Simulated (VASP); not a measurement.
# CO in VASP: a series of runs, part 2 of 2

VASP 6.6.1. Earlier steps stand in the parts before.

### Step 5. Single point, LDA

File INCAR:

```
SYSTEM = CO
ALGO = Normal
EDIFF = 1E-6
ENCUT = 520
GGA_COMPAT = .False.
ISIF = 2
ISMEAR = 0
LASPH = .True.
LCHARG = .False.
LREAL = .False.
LWAVE = .False.
NBANDS = 12
NELM = 120
NELMDL = -8
PREC = Accurate
SIGMA = 0.01
```

File KPOINTS:

```
k-points
0
Gamma
  1 1 1
  0 0 0
```

File POSCAR:

```
CO
1.0
   12.0000000000      0.0000000000      0.0000000000
    0.0000000000     12.5000000000      0.0000000000
    0.0000000000      0.0000000000     14.0000000000
C O
1 1
Direct
    0.5000000000      0.4960000000      0.4287420731
    0.5000000000      0.4960000000      0.5098293555
```

Potentials or basis: VASP PAW LDA potentials, release 64 (C, O).

Run with:

```bash
> cat potpaw_LDA.64/C/POTCAR potpaw_LDA.64/O/POTCAR > POTCAR
> mpirun -np 1 vasp_gam > vasp.out
```

OUTCAR:

```text
SYSTEM = CO
   EDIFF = 1E-6
   ENCUT = 520
   ISIF = 2
   ISMEAR = 0
   LASPH = .True.
   LREAL = .False.
   NELM = 120
   NELMDL = -8
   PREC = Accurate

 ion  position               nearest neighbor table
   1  0.500  0.496  0.429-   2 1.14
   2  0.500  0.496  0.510-   1 1.14

  LATTYP: Found a simple orthorhombic cell.
 ALAT       =    12.0000000000
 B/A-ratio  =     1.0416666667
 C/A-ratio  =     1.1666666667

  Lattice vectors:

 A1 = (  12.0000000000,   0.0000000000,   0.0000000000)
 A2 = (   0.0000000000,  12.5000000000,   0.0000000000)
 A3 = (   0.0000000000,   0.0000000000,  14.0000000000)

Analysis of symmetry for initial positions (statically):
=====================================================================
 Subroutine PRICEL returns:
 Original cell was already a primitive cell.

 Routine SETGRP: Setting up the symmetry group for a
 simple orthorhombic supercell.

 Subroutine GETGRP returns: Found  4 space group operations
 (whereof  2 operations were pure point group operations)
 out of a pool of  8 trial point group operations.

The static configuration has the point symmetry C_1h.
 The point group associated with its full space group is C_2v.

Analysis of symmetry for dynamics (positions and initial velocities):
=====================================================================
 Subroutine PRICEL returns:
 Original cell was already a primitive cell.

 Routine SETGRP: Setting up the symmetry group for a
 simple orthorhombic supercell.

 Subroutine GETGRP returns: Found  4 space group operations
 (whereof  2 operations were pure point group operations)
 out of a pool of  8 trial point group operations.

The dynamic configuration has the point symmetry C_1h.
 The point group associated with its full space group is C_2v.

 Subroutine INISYM returns: Found  4 space group operations
 (whereof  2 operations are pure point group operations),
 and found     1 'primitive' translations

----------------------------------------------------------------------------------------

                                     Primitive cell

  volume of cell :    2100.0000

  direct lattice vectors                    reciprocal lattice vectors
    12.000000000  0.000000000  0.000000000     0.083333333  0.000000000  0.000000000
     0.000000000 12.500000000  0.000000000     0.000000000  0.080000000  0.000000000
     0.000000000  0.000000000 14.000000000     0.000000000  0.000000000  0.071428571

  length of vectors
    12.000000000 12.500000000 14.000000000     0.083333333  0.080000000  0.071428571

  position of ions in fractional coordinates (direct lattice)
     0.500000000  0.496000000  0.428742073
     0.500000000  0.496000000  0.509829356

  ion indices of the primitive-cell ions
   primitive index   ion index
                 1           1
                 2           2

----------------------------------------------------------------------------------------

 KPOINTS: k-points

Automatic generation of k-mesh.
 Grid dimensions read from file:
 generate k-points for:    1    1    1

 Generating k-lattice:

  Cartesian coordinates                     Fractional coordinates (reciprocal lattice)
     0.083333333  0.000000000  0.000000000     1.000000000  0.000000000  0.000000000
     0.000000000  0.080000000  0.000000000     0.000000000  1.000000000  0.000000000
     0.000000000  0.000000000  0.071428571     0.000000000  0.000000000  1.000000000

  Length of vectors
     0.083333333  0.080000000  0.071428571

  Shift w.r.t. Gamma in fractional coordinates (k-lattice)
     0.000000000  0.000000000  0.000000000

 Subroutine IBZKPT returns following result:
 ===========================================

 Found      1 irreducible k-points:

 Following reciprocal coordinates:
            Coordinates               Weight
  0.000000  0.000000  0.000000      1.000000
   k-points           NKPTS =      1   k-points in BZ     NKDIM =      1   number of bands    NBANDS=     12
   number of dos      NEDOS =    301   number of ions     NIONS =      2
   total plane-waves  NPLWV = 933120
   dimension x,y,z NGX =    90 NGY =   96 NGZ =  108
   dimension x,y,z NGXF=   180 NGYF=  192 NGZF=  216
   ions per type =               1   1
   NGX,Y,Z   is equivalent  to a cutoff of  12.47, 12.77, 12.82 a.u.
   NGXF,Y,Z  is equivalent  to a cutoff of  24.94, 25.54, 25.65 a.u.
 SYSTEM =  CO
   PREC   = accura    normal or accurate (medium, high low for compatibility)
   ISTART =      0    job   : 0-new  1-cont  2-samecut
   ICHARG =      2    charge: 1-file 2-atom 10-const
   ISPIN  =      1    spin polarized calculation?
   LNONCOLLINEAR =      F non collinear calculations
   LSORBIT =      F    spin-orbit coupling
   LASPH  =      T    aspherical Exc in radial PAW
   ENCUT  =  520.0 eV  38.22 Ry    6.18 a.u.  22.31 23.24 26.03*2*pi/ulx,y,z
   NELM   =    120;   NELMIN=  2; NELMDL= -8     # of ELM steps
   EDIFF  = 0.1E-05   stopping-criterion for ELM
   LREAL  =      F    real-space projection
   EDIFFG = 0.1E-04   stopping-criterion for IOM
   NSW    =      0    number of steps for IOM
   IBRION =     -1    ionic relax: 0-MD 1-quasi-New 2-CG
   NFREE  =      0    steps in history (QN), initial steepest desc. (CG)
   ISIF   =      2    stress and relaxation
   ISYM   =      2    0-nonsym 1-usesym 2-fastsym
   POTIM  = 0.5000    time-step for ionic-motion
   TEBEG  =    0.0;   TEEND  =   0.0 temperature during run
   PSTRESS=    0.0 pullay stress
   NELECT =      10.0000    total number of electrons
   NUPDOWN=      -1.0000    fix difference up-down
   EMIN   =  10.00;   EMAX   =-10.00  energy-range for DOS
   EFERMI =   0.00;   METHOD = LEGACY
   ISMEAR =     0;   SIGMA  =   0.01  broadening in eV -4-tet -1-fermi 0-gaus
   EFERMI_NEDOS =   21; number of points for ismear=-14 and -15
   IALGO  =     38    algorithm
   IMIX   =      4    mixing-type and parameters
     AMIX     =   0.40;   BMIX     =  1.00
     AMIX_MAG =   1.60;   BMIX_MAG =  1.00
  volume/ion in A,a.u.               =    1050.00      7085.75
  Fermi-wavevector in a.u.,A,eV,Ry     =   0.275424  0.520476  1.032116  0.075858
  Thomas-Fermi vector in A             =   1.119064
   LORBIT       =      0    0 simple, 1 ext, 2 COOP (PROOUT), +10 PAW based schemes
   GGA     = CA    functional components
   LHFCALC =     F    Hartree Fock is set to
   AEXX    =    0.0000 exact exchange contribution
   IVDW    =     0    specifies the selected vdW correction
   LEPSILON=     F    determine dielectric tensor
   LRPA    =     F    only Hartree local field effects (RPA)
 non-spin polarized calculation
 Gauss-broadening in eV      SIGMA  =   0.01
  energy-cutoff  :      520.00
  volume of cell :     2100.00
 maximum number of plane-waves:     28286
 NGX is ok and might be reduce to    90

 number of electron      10.0000000 magnetization

 Free energy of the ion-electron system (eV)
  ---------------------------------------------------
  ext. energy  EPLUGINS =         0.00000000
  ---------------------------------------------------
  free energy    TOTEN  =       -15.55740245 eV

  energy without entropy =      -15.55740245  energy(sigma->0) =      -15.55740245

 E-fermi :  -8.9571     XC(G=0):  -0.3071

 val. band max:       -9.0611341309   @ k =   0.0000   0.0000   0.0000
 cond. band min:      -2.2680281721   @ k =   0.0000   0.0000   0.0000
 fundamental gap:      6.7931059588
 Fermi energy:        -8.9571127564

 k-point     1 :       0.0000    0.0000    0.0000
  band No.  band energies     occupation
      1     -29.2881      2.00000
      2     -14.0455      2.00000
      3     -12.0186      2.00000
      4     -12.0186      2.00000
      5      -9.0611      2.00000
      6      -2.2680      0.00000
      7      -2.2680      0.00000
      8      -0.1255      0.00000
      9       0.5648      0.00000
     10       0.6692      0.00000
     11       0.8041      0.00000
     12       0.9102      0.00000

------------------------ aborting loop because EDIFF is reached ----------------------------------------

  FORCE on cell =-STRESS in cart. coord.  units (eV):
  Direction    XX          YY          ZZ          XY          YZ          ZX
  --------------------------------------------------------------------------------------
  -------------------------------------------------------------------------------------
  Total       -0.0390908     -0.0389500     -0.0856808      0.0000000      0.0000000      0.0000000
  in kB       -0.0298240     -0.0297166     -0.0653695      0.0000000      0.0000000      0.0000000
  external PRESSURE =      -0.0416367 kB  Pullay stress =       0.0000000 kB

 VOLUME and BASIS-vectors are now :
 -----------------------------------------------------------------------------
  energy-cutoff  :      520.00
  volume of cell :     2100.00
      direct lattice vectors                 reciprocal lattice vectors
    12.000000000  0.000000000  0.000000000     0.083333333  0.000000000  0.000000000
     0.000000000 12.500000000  0.000000000     0.000000000  0.080000000  0.000000000
     0.000000000  0.000000000 14.000000000     0.000000000  0.000000000  0.071428571

 POSITION                                       TOTAL-FORCE (eV/Angst)
 -----------------------------------------------------------------------------------
      6.00000      6.20000      6.00239         0.000000      0.000000      0.025812
      6.00000      6.20000      7.13761         0.000000      0.000000     -0.025812
 -----------------------------------------------------------------------------------
    total drift:                                0.000000      0.000045     -0.001929

  FREE ENERGIE OF THE ION-ELECTRON SYSTEM (eV)
  ---------------------------------------------------
  free  energy   TOTEN  =       -15.5574024509 eV

  energy  without entropy=      -15.5574024509  energy(sigma->0) =      -15.55740245
```

OSZICAR:

```text
N       E                     dE             d eps       ncg     rms          rms(c)
DAV:   1     0.101509987637E+03    0.10151E+03   -0.20637E+03    32   0.402E+02
DAV:   2     0.546102298751E+02   -0.46900E+02   -0.43741E+02    24   0.693E+01
DAV:   3    -0.803106457172E+01   -0.62641E+02   -0.62440E+02    40   0.694E+01
[... 16 lines left out ...]
DAV:  20    -0.155573856745E+02   -0.29472E-04   -0.13143E-06    24   0.449E-03    0.624E-04
DAV:  21    -0.155573957772E+02   -0.10103E-04   -0.15795E-07    32   0.173E-03    0.304E-04
DAV:  22    -0.155573994231E+02   -0.36459E-05   -0.32058E-08    24   0.769E-04    0.209E-04
DAV:  23    -0.155574018131E+02   -0.23900E-05   -0.45735E-08    32   0.737E-04    0.863E-05
DAV:  24    -0.155574024509E+02   -0.63784E-06   -0.35316E-09    32   0.354E-04
   1 F= -.15557402E+02 E0= -.15557402E+02  d E =-.573883E-49
```

stdout:

```text
POSCAR found type information on POSCAR C O
 POSCAR found :  2 types and       2 ions
 scaLAPACK will be used
 LDA part: xc-table for (Slater(with rela. corr.)+CA(PZ))
 , standard interpolation
 POSCAR, INCAR and KPOINTS ok, starting setup
 FFT: planning ... GRIDC
 FFT: planning ... GRID_SOFT
 FFT: planning ... GRID
 WAVECAR not read
 entering main loop
```

Wall time 75 s (1 thread of Intel Xeon 8481C, shared host); peak memory 0.96 GiB.

What came out:

```
Free energy                     : -15.5574 eV
Largest force                   : 0.026 eV/Å
Gap between the frontier levels : 6.79 eV
```

Forces in eV/Å, atoms in the order of the input:
```
C    0.000  0.000  0.026
O    0.000  0.000 -0.026
```

Levels at points of the mesh, in eV from the valence-band top:
```tsv
k point	band 2	band 3	band 4	band 5	band 6	band 7	band 8	band 9
(0.00, 0.00, 0.00)	-4.98	-2.96	-2.96	0.00	6.79	6.79	8.94	9.63
```

### Step 6. Single point, LDA

File INCAR:

```
SYSTEM = CO
PREC = Accurate ; ENCUT = 520
EDIFF = 1E-6 ; ISMEAR = 0
SIGMA = 0.01 ; LREAL = .FALSE.
LASPH = .TRUE. ; NELM = 120
ALGO = Normal ; ISIF = 2
LWAVE = .FALSE. ; LCHARG = .FALSE.
NBANDS = 12 ; GGA_COMPAT = .FALSE.
NELMDL = -8
```

File KPOINTS:

```
regular mesh
0
G
  1 1 1
  0 0 0
```

File POSCAR:

```
CO
1.0
   12.0000000000      0.0000000000      0.0000000000
    0.0000000000     12.5000000000      0.0000000000
    0.0000000000      0.0000000000     14.0000000000
C O
1 1
Direct
    0.5000000000      0.4960000000      0.4290857819
    0.5000000000      0.4960000000      0.5094856467
```

Potentials or basis: VASP PAW LDA potentials, release 64 (C, O).

Run with:

```bash
> cat potpaw_LDA.64/C/POTCAR potpaw_LDA.64/O/POTCAR > POTCAR
> mpirun -np 1 vasp_gam > vasp.out
```

Run time: 2.1 min. Hardware: 1 thread of Intel Xeon 8481C, shared host; peak memory 0.96 GiB.

The run converged. Its results:

```
Free energy                     : -15.5520 eV
Largest force                   : 1.160 eV/Å
Gap between the frontier levels : 6.86 eV
```

Forces in eV/Å, atoms in the order of the input:
```
C    0.000  0.000 -1.160
O    0.000  0.000  1.160
```

Levels at points of the mesh, in eV from the valence-band top:
```tsv
k point	band 1	band 2	band 3	band 4	band 5	band 6	band 7	band 8	band 9	band 10
(0.00, 0.00, 0.00)	-20.39	-5.00	-3.07	-3.07	0.00	6.86	6.86	8.91	9.60	9.71
```

### Step 7. The runs side by side

| level | potentials or basis | cell | grid for exact exchange (PRECFOCK) | share of exact exchange | screening parameter | gap on the mesh (eV) | largest force (eV/Å) |
| --- | --- | --- | --- | --- | --- | --- | --- |
| revPBE | VASP PAW PBE potentials, release 64 (C, O) | as given, atomic positions A | - | - | - | 7.02 | 1.36 |
| HSE06 | VASP PAW PBE potentials, release 64 (C, O) | as given, atomic positions A | Normal | 0.25 | 0.2079 1/Å | 9.10 | 0.47 |
| PBE+D3(BJ) | VASP PAW PBE potentials, release 64 (C, O) | as given, atomic positions A | - | - | - | 6.97 | 0.94 |
| LDA | VASP PAW LDA potentials, release 64 (C, O) | as given, atomic positions A | - | - | - | 6.79 | 0.03 |
| LDA | VASP PAW LDA potentials, release 64 (C, O) | as given, atomic positions B | - | - | - | 6.86 | 1.16 |

Alike in all rows: task single point; no spin polarisation; k mesh 1 × 1 × 1; cutoff (eV) 520; smearing gaussian 0.01 eV.

Caveats: the PAW data sets were made with another functional, which shifts forces and pressure a little (at least some runs).

Total energies depend on the potentials used, so only differences within one code and one set of settings carry meaning.
